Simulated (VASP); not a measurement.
# TiH3 in VASP: notebook

Runs on TiH3. Level: PBE. Tasks: relaxation of cell and atoms, single point.

Everything below comes from runs of VASP 6.6.1. Logs are shortened: lines on timing, memory, paths and dates and some standing lists are left out, and cuts for length are marked.

### Step 1. The cell of the first run

It takes space group P6_3/mmc (No. 194, hexagonal). The conventional cell has a = 3.165 Å, b = 3.165 Å, c = 5.585 Å, α = 90.00°, β = 90.00°, γ = 120.00°. Within 2.4 Å of Ti (site symmetry -6m2) lie 11 H at 1.83 to 2.02 Å. Within 2.3 Å of H (site symmetry 3m) lie 7 H at 1.74 to 2.11 Å and 4 Ti at 1.92 to 2.02 Å. H (site symmetry -6m2) has 3 Ti at 1.83 Å and 6 H at 2.02 Å within 2.4 Å.

### Step 2. Relaxation of cell and atoms, PBE

INCAR reads:

```
PREC     = Accurate       # precision mode
ENCUT    = 600            # plane-wave cutoff, eV
EDIFF    = 1E-6           # SCF threshold, eV
ISMEAR   = -1             # smearing method
SIGMA    = 0.15           # smearing width, eV
LREAL    = False          # projectors in reciprocal space
LASPH    = True           # aspherical terms in the spheres
NELM     = 100            # most SCF steps
ALGO     = Normal         # electronic algorithm
ISIF     = 3              # what is computed and relaxed
LWAVE    = False          # write WAVECAR
LCHARG   = False          # write CHGCAR
GGA      = PE             # functional
IBRION   = 2              # ionic algorithm
NSW      = 80             # ionic steps
EDIFFG   = -0.001         # ionic threshold
```

KPOINTS reads:

```
regular mesh
0
Gamma
  12 12 8
```

POSCAR reads:

```
TiH3
1.0
    3.1654958125      0.0000000000      0.0000000000
   -1.5827479062      2.7413997892      0.0000000000
    0.0000000000      0.0000000000      5.5850786000
Ti H
2 6
Direct
    0.3333333333      0.6666666667      0.2500000000
    0.6666666667      0.3333333333      0.7500000000
    0.3333333333      0.6666666667      0.5939700000
    0.3333333333      0.6666666667      0.9060300000
    0.6666666667      0.3333333333      0.4060300000
    0.6666666667      0.3333333333      0.0939700000
    0.0000000000      0.0000000000      0.2500000000
    0.0000000000      0.0000000000      0.7500000000
```

Potentials or basis: VASP PAW PBE potentials, release 64 (Ti_sv, H).

The run is started by

```console
$ cat potpaw_PBE.64/Ti_sv/POTCAR potpaw_PBE.64/H/POTCAR > POTCAR
$ mpirun -np 1 vasp_std > vasp.out
```

OUTCAR:

```text
PREC = Accurate
   ENCUT = 600
   EDIFF = 1E-6
   ISMEAR = -1
   LREAL = False
   LASPH = True
   NELM = 100
   ISIF = 3
   GGA = PE
   IBRION = 2
   NSW = 80
   EDIFFG = -0.001

 ion  position               nearest neighbor table
   1  0.333  0.667  0.250-   7 1.83   7 1.83   7 1.83
   2  0.667  0.333  0.750-   8 1.83   8 1.83   8 1.83
   3  0.333  0.667  0.594-
   4  0.333  0.667  0.906-
   5  0.667  0.333  0.406-
   6  0.667  0.333  0.094-
   7  0.000  0.000  0.250-   1 1.83   1 1.83   1 1.83
   8  0.000  0.000  0.750-   2 1.83   2 1.83   2 1.83

  LATTYP: Found a hexagonal cell.
 ALAT       =     3.1654958125
 C/A-ratio  =     1.7643613926

  Lattice vectors:

 A1 = (   3.1654958125,   0.0000000000,   0.0000000000)
 A2 = (  -1.5827479062,   2.7413997892,   0.0000000000)
 A3 = (   0.0000000000,   0.0000000000,   5.5850786000)

Analysis of symmetry for initial positions (statically):
=====================================================================
 Subroutine PRICEL returns:
 Original cell was already a primitive cell.

 Routine SETGRP: Setting up the symmetry group for a
 hexagonal supercell.

 Subroutine GETGRP returns: Found 24 space group operations
 (whereof 12 operations were pure point group operations)
 out of a pool of 24 trial point group operations.

The static configuration has the point symmetry D_3d.
 The point group associated with its full space group is D_6h.

Analysis of symmetry for dynamics (positions and initial velocities):
=====================================================================
 Subroutine PRICEL returns:
 Original cell was already a primitive cell.

 Routine SETGRP: Setting up the symmetry group for a
 hexagonal supercell.

 Subroutine GETGRP returns: Found 24 space group operations
 (whereof 12 operations were pure point group operations)
 out of a pool of 24 trial point group operations.

The dynamic configuration has the point symmetry D_3d.
 The point group associated with its full space group is D_6h.

 Subroutine INISYM returns: Found 24 space group operations
 (whereof 12 operations are pure point group operations),
 and found     1 'primitive' translations

----------------------------------------------------------------------------------------

                                     Primitive cell

  volume of cell :      48.4667

  direct lattice vectors                    reciprocal lattice vectors
     3.165495813  0.000000000  0.000000000     0.315906278  0.182388575  0.000000000
    -1.582747906  2.741399789  0.000000000     0.000000000  0.364777149  0.000000000
     0.000000000  0.000000000  5.585078600     0.000000000  0.000000000  0.179048510

  length of vectors
     3.165495813  3.165495812  5.585078600     0.364777149  0.364777149  0.179048510

  position of ions in fractional coordinates (direct lattice)
     0.333333333  0.666666667  0.250000000
     0.666666667  0.333333333  0.750000000
     0.333333333  0.666666667  0.593970000
     0.333333333  0.666666667  0.906030000
     0.666666667  0.333333333  0.406030000
     0.666666667  0.333333333  0.093970000
     0.000000000  0.000000000  0.250000000
     0.000000000  0.000000000  0.750000000

  ion indices of the primitive-cell ions
   primitive index   ion index
                 1           1
                 2           2
                 3           3
                 4           4
                 5           5
                 6           6
                 7           7
                 8           8

----------------------------------------------------------------------------------------

 KPOINTS: regular mesh

Automatic generation of k-mesh.
 Grid dimensions read from file:
 generate k-points for:   12   12    8

 Generating k-lattice:

  Cartesian coordinates                     Fractional coordinates (reciprocal lattice)
     0.026325523  0.015199048  0.000000000     0.083333333  0.000000000  0.000000000
     0.000000000  0.030398096  0.000000000     0.000000000  0.083333333  0.000000000
     0.000000000  0.000000000  0.022381064     0.000000000  0.000000000  0.125000000

  Length of vectors
     0.030398096  0.030398096  0.022381064

  Shift w.r.t. Gamma in fractional coordinates (k-lattice)
     0.000000000  0.000000000  0.000000000

 Subroutine IBZKPT returns following result:
 ===========================================

 Found     95 irreducible k-points:

 Following reciprocal coordinates:
            Coordinates               Weight
  0.000000  0.000000  0.000000      1.000000
  0.083333  0.000000  0.000000      6.000000
  0.166667 -0.000000  0.000000      6.000000
  0.250000 -0.000000  0.000000      6.000000
  0.333333 -0.000000  0.000000      6.000000
  0.416667 -0.000000  0.000000      6.000000
[... 16 lines left out ...]
  0.250000 -0.000000  0.125000     12.000000
  0.333333 -0.000000  0.125000     12.000000
 [... further k-points ...]
   k-points           NKPTS =     95   k-points in BZ     NKDIM =     95   number of bands    NBANDS=     20
   number of dos      NEDOS =    301   number of ions     NIONS =      8
   total plane-waves  NPLWV =  37632
   dimension x,y,z NGX =    28 NGY =   28 NGZ =   48
   dimension x,y,z NGXF=    56 NGYF=   56 NGZF=   96
   ions per type =               2   6
   NGX,Y,Z   is equivalent  to a cutoff of  14.71, 14.71, 14.29 a.u.
   NGXF,Y,Z  is equivalent  to a cutoff of  29.41, 29.41, 28.58 a.u.
 SYSTEM =  unknown system
   PREC   = accura    normal or accurate (medium, high low for compatibility)
   ISTART =      0    job   : 0-new  1-cont  2-samecut
   ICHARG =      2    charge: 1-file 2-atom 10-const
   ISPIN  =      1    spin polarized calculation?
   LNONCOLLINEAR =      F non collinear calculations
   LSORBIT =      F    spin-orbit coupling
   LASPH  =      T    aspherical Exc in radial PAW
   ENCUT  =  600.0 eV  44.10 Ry    6.64 a.u.   6.32  6.32 11.15*2*pi/ulx,y,z
   NELM   =    100;   NELMIN=  2; NELMDL= -5     # of ELM steps
   EDIFF  = 0.1E-05   stopping-criterion for ELM
   LREAL  =      F    real-space projection
   EDIFFG = -.1E-02   stopping-criterion for IOM
   NSW    =     80    number of steps for IOM
   IBRION =      2    ionic relax: 0-MD 1-quasi-New 2-CG
   NFREE  =      1    steps in history (QN), initial steepest desc. (CG)
   ISIF   =      3    stress and relaxation
   ISYM   =      2    0-nonsym 1-usesym 2-fastsym
   POTIM  = 0.5000    time-step for ionic-motion
   TEBEG  =    0.0;   TEEND  =   0.0 temperature during run
   PSTRESS=    0.0 pullay stress
   NELECT =      30.0000    total number of electrons
   NUPDOWN=      -1.0000    fix difference up-down
   EMIN   =  10.00;   EMAX   =-10.00  energy-range for DOS
   EFERMI =   0.00;   METHOD = LEGACY
   ISMEAR =    -1;   SIGMA  =   0.15  broadening in eV -4-tet -1-fermi 0-gaus
   EFERMI_NEDOS =   21; number of points for ismear=-14 and -15
   IALGO  =     38    algorithm
   IMIX   =      4    mixing-type and parameters
     AMIX     =   0.40;   BMIX     =  1.00
     AMIX_MAG =   1.60;   BMIX_MAG =  1.00
  volume/ion in A,a.u.               =       6.06        40.88
  Fermi-wavevector in a.u.,A,eV,Ry     =   1.395192  2.636531 26.484583  1.946562
  Thomas-Fermi vector in A             =   2.518668
   LORBIT       =      0    0 simple, 1 ext, 2 COOP (PROOUT), +10 PAW based schemes
   GGA     = PE    functional components
   LHFCALC =     F    Hartree Fock is set to
   AEXX    =    0.0000 exact exchange contribution
   IVDW    =     0    specifies the selected vdW correction
   LEPSILON=     F    determine dielectric tensor
   LRPA    =     F    only Hartree local field effects (RPA)
 conjugate gradient relaxation of ions
 non-spin polarized calculation
  energy-cutoff  :      600.00
  volume of cell :       48.47
 maximum number of plane-waves:      1642
 NGX is ok and might be reduce to    28
   NGX = 13   NGY = 13   NGZ = 23

--------------------------------------- Ionic step        1  -------------------------------------------

 number of electron      29.9999996 magnetization

 Free energy of the ion-electron system (eV)
  ---------------------------------------------------
  ext. energy  EPLUGINS =         0.00000000
  ---------------------------------------------------
  free energy    TOTEN  =       -38.34468491 eV

  energy without entropy =      -38.12135190  energy(sigma->0) =      -38.23301841

------------------------ aborting loop because EDIFF is reached ----------------------------------------

  FORCE on cell =-STRESS in cart. coord.  units (eV):
  Direction    XX          YY          ZZ          XY          YZ          ZX
  --------------------------------------------------------------------------------------
  -------------------------------------------------------------------------------------
  Total        0.1514891      0.1514891      0.1912675      0.0000000      0.0000000      0.0000000
  in kB        5.0078191      5.0078191      6.3227837      0.0000000      0.0000000      0.0000000
  external PRESSURE =       5.4461406 kB  Pullay stress =       0.0000000 kB
[... 107 lines left out ...]
  FREE ENERGIE OF THE ION-ELECTRON SYSTEM (eV)
  ---------------------------------------------------
  free  energy   TOTEN  =       -38.3450070017 eV

  energy  without entropy=      -38.1204628377  energy(sigma->0) =      -38.23273492

[... ionic steps 4 to 10 ...]

--------------------------------------- Ionic step       11  -------------------------------------------

 number of electron      29.9999995 magnetization

------------------------ aborting loop because EDIFF is reached ----------------------------------------
[... 79 lines left out ...]
--------------------------------------- Ionic step       13  -------------------------------------------

 number of electron      29.9999995 magnetization

 Free energy of the ion-electron system (eV)
  ---------------------------------------------------
  ext. energy  EPLUGINS =         0.00000000
  ---------------------------------------------------
  free energy    TOTEN  =       -38.34503669 eV

  energy without entropy =      -38.12033630  energy(sigma->0) =      -38.23268650

 E-fermi :   7.4864     XC(G=0): -11.4890

 val. band max:        7.4752844754   @ k =   0.2500   0.0833   0.1250
 cond. band min:       7.4892177161   @ k =   0.5000  -0.0000   0.2500
 fundamental gap:      0.0139332407
 Fermi energy:         7.4864109452

 k-point     1 :       0.0000    0.0000    0.0000
  band No.  band energies     occupation
      1     -50.0529      2.00000
      2     -50.0277      2.00000
      3     -26.4696      2.00000
      4     -26.2403      2.00000
      5     -26.1949      2.00000
      6     -26.1949      2.00000
[... 541 lines left out ...]
     19       9.1329      0.00003
     20       9.5017      0.00000

 [... further k-points ...]

------------------------ aborting loop because EDIFF is reached ----------------------------------------

  FORCE on cell =-STRESS in cart. coord.  units (eV):
  Direction    XX          YY          ZZ          XY          YZ          ZX
  --------------------------------------------------------------------------------------
  -------------------------------------------------------------------------------------
  Total       -0.0010213     -0.0010213     -0.0039922     -0.0000000      0.0000000      0.0000000
  in kB       -0.0336225     -0.0336225     -0.1314253     -0.0000000      0.0000000      0.0000000
  external PRESSURE =      -0.0662234 kB  Pullay stress =       0.0000000 kB
[... 23 lines left out ...]
  FREE ENERGIE OF THE ION-ELECTRON SYSTEM (eV)
  ---------------------------------------------------
  free  energy   TOTEN  =       -38.3450366907 eV

  energy  without entropy=      -38.1203363020  energy(sigma->0) =      -38.23268650

 reached required accuracy - stopping structural energy minimisation
```

Run time: 13 min. Hardware: 1 thread of Intel Xeon 8259CL, shared host; peak memory 0.27 GiB.

What came out:

```
Free energy                           : -38.3450 eV
Relaxed volume                        : 6.08 Å³/atom
Relaxed cell                          : a = 3.168 Å, b = 3.168 Å, c = 5.598 Å, α = 90.00°, β = 90.00°, γ = 120.00°
Space group after relaxing (to 0.1 Å) : P6_3/mmc (No. 194)
Energy gained by relaxing             : 0.0 meV/atom
Ionic steps                           : 13
Pressure after relaxing               : 0.0 GPa
Band gap on the k mesh                : zero (bands 15 and 16 overlap by 1.11 eV)
```

The path:
| step | energy change (eV) | largest force (eV/Å) | pressure (GPa) | volume (Å³) |
| --- | --- | --- | --- | --- |
| 1 | 0.0000 | 0.0043 | 0.54 | 48.47 |
| 2 | -0.0003 | 0.0044 | 0.15 | 48.61 |
| 3 | -0.0003 | 0.0045 | -0.03 | 48.67 |
| 4 | -0.0003 | 0.0044 | -0.02 | 48.67 |
| 5 | -0.0003 | 0.0044 | -0.02 | 48.66 |
| 6 | -0.0003 | 0.0044 | 0.03 | 48.64 |
| 7 | -0.0003 | 0.0045 | 0.05 | 48.66 |
| 8 | -0.0003 | 0.0036 | 0.02 | 48.66 |
| 9 | -0.0004 | 0.0017 | 0.03 | 48.67 |
| 10 | -0.0004 | 0.0014 | 0.00 | 48.67 |
| 11 | -0.0003 | 0.0013 | -0.01 | 48.67 |
| 12 | -0.0004 | 0.0015 | 0.00 | 48.67 |
| 13 | -0.0004 | 0.0000 | -0.01 | 48.67 |

Final structure:
```
Ti H
1.0
     3.16835    0.00000    0.00000
    -1.58418    2.74387    0.00000
     0.00000    0.00000    5.59822
Ti H
2 6
Cartesian
  0.0000 1.8292 1.3996
  1.5842 0.9146 4.1987
  0.0000 1.8292 3.3240
  0.0000 1.8292 5.0733
  1.5842 0.9146 2.2742
  1.5842 0.9146 0.5249
  0.0000 0.0000 1.3996
  -1.5842 2.7439 4.1987
```

### Step 3. Single point, PBE

INCAR reads:

```
PREC = Accurate ; ENCUT = 520
EDIFF = 1E-6 ; ISMEAR = 0
SIGMA = 0.1 ; LREAL = F
LASPH = T ; NELM = 80
ALGO = Normal ; ISIF = 2
LWAVE = F ; LCHARG = F
GGA = PE ; NBANDS = 25
```

KPOINTS reads:

```
Automatic mesh
0
Gamma
  6 6 4
```

POSCAR reads:

```
TiH3
1.0
    3.1654958000      0.0000000000      0.0000000000
   -1.5827479000      2.7413998000      0.0000000000
    0.0000000000      0.0000000000      5.5850786000
Ti H
2 6
Direct
    0.3333333000      0.6666667000      0.2500000000
    0.6666667000      0.3333333000      0.7500000000
    0.3333333000      0.6666667000      0.5939700000
    0.3333333000      0.6666667000      0.9060300000
    0.6666667000      0.3333333000      0.4060300000
    0.6666667000      0.3333333000      0.0939700000
    0.0000000000      0.0000000000      0.2500000000
    0.0000000000      0.0000000000      0.7500000000
```

Potentials or basis: VASP PAW PBE potentials, release 64 (Ti_sv, H).

The run is started by

```console
$ cat potpaw_PBE.64/Ti_sv/POTCAR potpaw_PBE.64/H/POTCAR > POTCAR
$ mpirun -np 1 vasp_std > vasp.out
```

Run time: 14 s. Hardware: 1 thread of AMD EPYC 9R45 (Zen 5), shared host; peak memory 0.14 GiB.

The run converged. Its results:

* Free energy: -38.2142 eV
* Pressure: -0.1 GPa
* Band gap on the k mesh: zero (bands 15 and 16 overlap by 1.11 eV)

Stress tensor (GPa, compression positive):
```
-0.03  0.00  0.00
 0.00 -0.03  0.00
 0.00  0.00 -0.25
```

Levels at points of the mesh, in eV from the Fermi level:
```
           k point  band 12  band 13  band 14  band 15  band 16  band 17  band 18  band 19
(0.00, 0.00, 0.00)    -3.15    -0.51    -0.51    -0.27    -0.27     0.71     0.71     0.73
(0.50, 0.00, 0.00)    -5.05    -4.74    -4.43    -0.19     0.93     1.70     1.76     1.86
(0.00, 0.00, 0.50)    -4.78    -0.49    -0.49    -0.49    -0.49     0.89     0.89     1.29
(0.50, 0.00, 0.50)    -6.22    -4.74    -4.74     0.57     0.57     1.16     1.16     1.91
```

Caveat: the k points lie up to 0.38 Å⁻¹ apart, too coarse for converged energies and pressures of a metal.

### Step 4. Single point, PBE

INCAR reads:

```
SYSTEM = TiH3
PREC     = Accurate       ! precision mode
ENCUT    = 520            ! plane-wave cutoff, eV
EDIFF    = 1E-6           ! SCF threshold, eV
ISMEAR   = 0              ! smearing method
SIGMA    = 0.2            ! smearing width, eV
LREAL    = .False.        ! projectors in reciprocal space
LASPH    = .True.         ! aspherical terms in the spheres
NELM     = 80             ! most SCF steps
ALGO     = Normal         ! electronic algorithm
ISIF     = 2              ! what is computed and relaxed
LWAVE    = .False.        ! write WAVECAR
LCHARG   = .True.         ! write CHGCAR
GGA      = PE             ! functional
LELF     = .True.         ! ELF
LVHAR    = .True.       
NBANDS   = 25             ! bands
```

KPOINTS reads:

```
Automatic mesh
0
Gamma
  6 6 4
  0 0 0
```

POSCAR reads:

```
TiH3
1.0
    3.1654958125      0.0000000000      0.0000000000
   -1.5827479062      2.7413997892      0.0000000000
    0.0000000000      0.0000000000      5.5850786000
Ti H
2 6
Direct
    0.3333333333      0.6666666667      0.2500000000
    0.6666666667      0.3333333333      0.7500000000
    0.3333333333      0.6666666667      0.5939700000
    0.3333333333      0.6666666667      0.9060300000
    0.6666666667      0.3333333333      0.4060300000
    0.6666666667      0.3333333333      0.0939700000
    0.0000000000      0.0000000000      0.2500000000
    0.0000000000      0.0000000000      0.7500000000
```

The run is started by

```console
$ cat potpaw_PBE.64/Ti_sv/POTCAR potpaw_PBE.64/H/POTCAR > POTCAR
$ mpirun -np 1 vasp_std > vasp.out
```

It took 14 s on 1 thread of AMD EPYC 9R45 (Zen 5), shared host; peak memory 0.13 GiB.

It converged, with:

```yaml
Free_energy: -38.2445 eV
Pressure: 0.0 GPa
Band_gap_on_the_k_mesh: zero (bands 15 and 16 overlap by 1.11 eV)
```

Forces in eV/Å, atoms in the order of the input:
```
Ti   0.000  0.000  0.000
Ti   0.000  0.000  0.000
H    0.000  0.000 -0.002
H    0.000  0.000  0.002
H    0.000  0.000  0.002
H    0.000  0.000 -0.002
H    0.000  0.000  0.000
H    0.000  0.000  0.000
```

Levels at points of the mesh, in eV from the Fermi level:
| k point | band 12 | band 13 | band 14 | band 15 | band 16 | band 17 | band 18 | band 19 |
| --- | --- | --- | --- | --- | --- | --- | --- | --- |
| (0.00, 0.00, 0.00) | -3.16 | -0.52 | -0.52 | -0.29 | -0.29 | 0.70 | 0.70 | 0.71 |
| (0.50, 0.00, 0.00) | -5.07 | -4.76 | -4.45 | -0.21 | 0.92 | 1.69 | 1.75 | 1.84 |
| (0.00, 0.00, 0.50) | -4.80 | -0.50 | -0.50 | -0.50 | -0.50 | 0.87 | 0.87 | 1.27 |
| (0.50, 0.00, 0.50) | -6.24 | -4.76 | -4.76 | 0.56 | 0.56 | 1.15 | 1.15 | 1.90 |

Caveat: the k points lie up to 0.38 Å⁻¹ apart, too coarse for converged energies and pressures of a metal.

(Continued in part 2 of 2.)

The gap in the log of VASP goes by the Fermi energy; the results here count the filled bands.